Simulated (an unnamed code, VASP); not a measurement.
# CaF2: VASP beside the unnamed code

Contents of INCAR:

```
PREC     = Accurate       # precision mode
ENCUT    = 600            # plane-wave cutoff, eV
EDIFF    = 1E-6           # SCF threshold, eV
ISMEAR   = -1             # smearing method
SIGMA    = 0.02           # smearing width, eV
LREAL    = False          # projectors in reciprocal space
LASPH    = True           # aspherical terms in the spheres
NELM     = 120            # most SCF steps
ALGO     = Normal         # electronic algorithm
ISIF     = 2              # what is computed and relaxed
LWAVE    = False          # write WAVECAR
LCHARG   = True           # write CHGCAR
GGA      = PS             # functional
LELF     = True           # ELF
LVHAR    = True         
NBANDS   = 19             # bands
GGA_COMPAT= False
```

Contents of KPOINTS:

```
Automatic mesh
0
Gamma
  8 8 8
```

File POSCAR:

```
CaF2
1.0
    0.0000000000      2.7403239869      2.7403239869
    2.7403239869      0.0000000000      2.7403239869
    2.7403239869      2.7403239869      0.0000000000
Ca F
1 2
Direct
    0.0000000000      0.0000000000      0.0000000000
    0.2500000000      0.2500000000      0.2500000000
    0.7500000000      0.7500000000      0.7500000000
```

Input for the unnamed code:

```yaml
crystal:
  lattice:
    - [0.0, 2.7403239869, 2.7403239869]
    - [2.7403239869, 0.0, 2.7403239869]
    - [2.7403239869, 2.7403239869, 0.0]
  atoms:
    - { symbol: Ca, position: [0.0, 0.0, 0.0] }
    - { symbol: F, position: [0.25, 0.25, 0.25] }
    - { symbol: F, position: [0.75, 0.75, 0.75] }
kpoints:
  mp_grid: { grid: [8, 8, 8] }
  band_path:
    path:
      - [0.0, 0.0, 0.0]
      - [0.5, 0.0, 0.5]
      - [0.625, 0.25, 0.625]
      - [0.375, 0.375, 0.75]
      - [0.0, 0.0, 0.0]
      - [0.5, 0.5, 0.5]
      - [0.5, 0.25, 0.75]
      - [0.5, 0.0, 0.5]
    npoints: 5
scf:
  occupations: { method: fermi_dirac, width: 0.02 }
hamiltonian:
  xc: pbesol
  pseudopotentials: { kind: all_electron, lapw: { basis_error: 0.001 } }
output:
  forces: true
  stress: true
  eigenvalues: true
```

Change from the starting cell: volume scaled by 1.01.

Alike in both runs: task single point; functional PBEsol; k mesh 8 × 8 × 8; occupations fermi-dirac, width 0.02 eV; no spin polarisation.

```csv
,VASP,unnamed code
version,VASP 6.6.1,unnamed code
potentials or method,"VASP PAW PBE potentials, release 64 (Ca_sv, F), cutoff 600 eV","all-electron LAPW, scalar-relativistic"
```

```tsv
	VASP	unnamed code	unnamed code less VASP
gap on the k mesh at the Fermi level (eV)	7.04	7.05	+0.011
pressure (GPa)	-2.5	-2.7	-0.20
```

VASP's potentials were made for PBE, not for PBEsol. The unnamed code ran all-electron here, and VASP with PAW potentials.

Time and hardware:

|  | VASP | unnamed code |
| --- | --- | --- |
| wall time | not given | 10 s |
| run on | 1 core | 1 thread |
| processor | Intel Xeon 6975P-C (Granite Rapids) | Arm Neoverse V1 |
| launch command | `mpirun -np 1 vasp_std > vasp.out` | `dft run input.yaml --threads 1 --pin off --max-ram 6144MiB --backend cpu --events-out ev --progress --plain --runs-dir out` |

Each time is that of a single run on a host shared with other jobs, which can slow it. A run may also have computed things that aren't shown. The unnamed code was a development build. These times show the scale of the cost.
